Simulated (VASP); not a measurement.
The system is AlN.

```
Al N
1.0
     3.09716    0.00000    0.00000
    -1.54858    2.68222    0.00000
     0.00000    0.00000   10.03395
Al N
4 4
Direct
  0.00000 0.00000 0.99873
  0.33333 0.66667 0.24984
  0.00000 0.00000 0.49873
  0.66667 0.33333 0.74984
  0.00000 0.00000 0.18821
  0.33333 0.66667 0.43822
  0.00000 0.00000 0.68821
  0.66667 0.33333 0.93822
```

Base run:

```yaml
Program: VASP 6.6.1
Functional: PBE
Potentials_or_basis: VASP PAW PBE potentials, release 64 (Al, N)
Cutoff: 600 eV
k_mesh: 12 × 12 × 4
Occupations: fermi-dirac, width 0.02 eV
Spin: no spin polarisation
```

Its results: band gap on the k mesh 4.04 eV (least direct gap 4.21 eV); pressure 4.2 GPa.

Task: The run is repeated on the same cell with these changes: functional from PBE to r2SCAN; cutoff from 600 eV to 660 eV; occupations from fermi-dirac, width 0.02 eV to gaussian, width 0.01 eV. What comes out?

Result: Band gap on the k mesh 4.66 eV (least direct gap 4.90 eV); pressure -0.4 GPa.

Caveats: the cell stands under pressure (at least some runs); the PAW data sets were made with another functional, which shifts forces and pressure a little (at least some runs).

A k mesh can miss the band edges.

Wall-clock times with 8 atoms in the input: PBE single point, 76 s; r2SCAN single point, 7.2 min. They ran on one MPI rank of Intel Xeon 6975P-C (Granite Rapids). Launch command: `mpirun -np 1 vasp_std > vasp.out`. The times give a sense of scale, and aren't a controlled comparison. The hosts were shared with other jobs, which can slow a run.
